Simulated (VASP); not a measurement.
Crystal: SiO2.

```
Si O
1.0
     5.08370    0.00000    0.00000
     0.00000    5.08370    0.00000
     0.00000    0.00000    7.10088
Si O
4 8
Direct
  0.29386 0.29386 0.00000
  0.20614 0.79386 0.25000
  0.70614 0.70614 0.50000
  0.79386 0.20614 0.75000
  0.24118 0.09345 0.17423
  0.40655 0.74118 0.42423
  0.75882 0.90655 0.67423
  0.59345 0.25882 0.92423
  0.74118 0.40655 0.57577
  0.90655 0.75882 0.32577
  0.25882 0.59345 0.07577
  0.09345 0.24118 0.82577
```

| Property | Result |
| --- | --- |
| Program | VASP 6.6.1 |
| Task | relaxation of cell and atoms |
| Functional | PBE |
| Dispersion | D3(BJ) |
| Potentials or basis | VASP PAW PBE potentials, release 64 (Si, O) |
| Cutoff | 600 eV |
| k mesh | 6 × 6 × 4 |
| Occupations | gaussian, width 0.02 eV |
| Spin | no spin polarisation |

At the start: pressure -1.5 GPa; volume 15.29 Å³/atom.

Question: How do energy, volume and symmetry change on relaxing?

Answer: Over 36 steps the energy falls by 8.2 meV/atom and the volume is 13.68 Å³/atom (-10.6 %); space group P4_12_12 (No. 92, to 0.1 Å) before and after.

The path:
```csv
step,energy change (eV),largest force (eV/Å),pressure (GPa),volume (Å³)
1,0.0000,0.0239,-1.47,183.52
2,0.0032,0.1902,1.79,179.82
3,-0.0079,0.0826,0.00,181.81
4,-0.0103,0.0783,0.00,181.54
5,-0.0171,0.0665,-0.02,180.74
6,-0.0284,0.1309,-0.04,179.14
7,-0.0418,0.2702,-0.23,175.96
8,-0.0432,0.3365,-0.38,174.50
9,-0.0445,0.3184,-0.35,174.31
10,-0.0479,0.2642,-0.26,173.75
11,-0.0529,0.1914,-0.08,172.62
12,-0.0562,0.3722,0.31,170.38
13,-0.0586,0.3582,0.34,170.03
14,-0.0652,0.3166,0.42,168.98
15,-0.0752,0.2331,0.61,166.91
16,-0.0818,0.1224,0.87,162.80
17,-0.0820,0.1092,0.85,163.34
18,-0.0847,0.1053,0.49,163.59
19,-0.0879,0.1190,-0.56,164.36
20,-0.0907,0.0966,-0.46,164.30
21,-0.0948,0.0409,-0.20,164.12
22,-0.0950,0.0630,-0.14,164.08
23,-0.0957,0.0222,0.05,163.92
24,-0.0958,0.0414,0.12,163.85
25,-0.0963,0.0239,0.15,163.83
26,-0.0971,0.0321,0.24,163.75
27,-0.0971,0.0412,0.24,163.73
28,-0.0974,0.0230,0.09,163.86
29,-0.0974,0.0363,-0.05,163.99
30,-0.0975,0.0263,0.00,163.94
31,-0.0976,0.0214,0.00,163.97
32,-0.0978,0.0141,-0.01,164.05
33,-0.0978,0.0232,-0.05,164.20
34,-0.0979,0.0128,-0.04,164.15
35,-0.0978,0.0275,0.05,164.10
36,-0.0979,0.0049,-0.01,164.13
```

Final structure:
```cif
data_structure
_symmetry_space_group_name_H-M 'P 1'
_symmetry_Int_Tables_number 1
_cell_length_a 4.9226
_cell_length_b 4.9226
_cell_length_c 6.7734
_cell_angle_alpha 90.000
_cell_angle_beta 90.000
_cell_angle_gamma 90.000
_cell_volume 164.13
loop_
_atom_site_label
_atom_site_type_symbol
_atom_site_fract_x
_atom_site_fract_y
_atom_site_fract_z
_atom_site_occupancy
Si1 Si 0.31233 0.31233 0.00000 1
Si2 Si 0.18767 0.81233 0.25000 1
Si3 Si 0.68767 0.68767 0.50000 1
Si4 Si 0.81233 0.18767 0.75000 1
O1 O 0.23383 0.12922 0.19168 1
O2 O 0.37078 0.73383 0.44168 1
O3 O 0.76617 0.87078 0.69168 1
O4 O 0.62922 0.26617 0.94168 1
O5 O 0.73383 0.37078 0.55832 1
O6 O 0.87078 0.76617 0.30832 1
O7 O 0.26617 0.62922 0.05832 1
O8 O 0.12922 0.23383 0.80832 1
```

Run time: the PBE+D3(BJ) cell relaxation behind this (12 atoms in its input) needed 44 min of wall time on one MPI rank of Intel Xeon 6975P-C (Granite Rapids). Command: `mpirun -np 1 vasp_std > vasp.out`. The host was shared with other jobs.
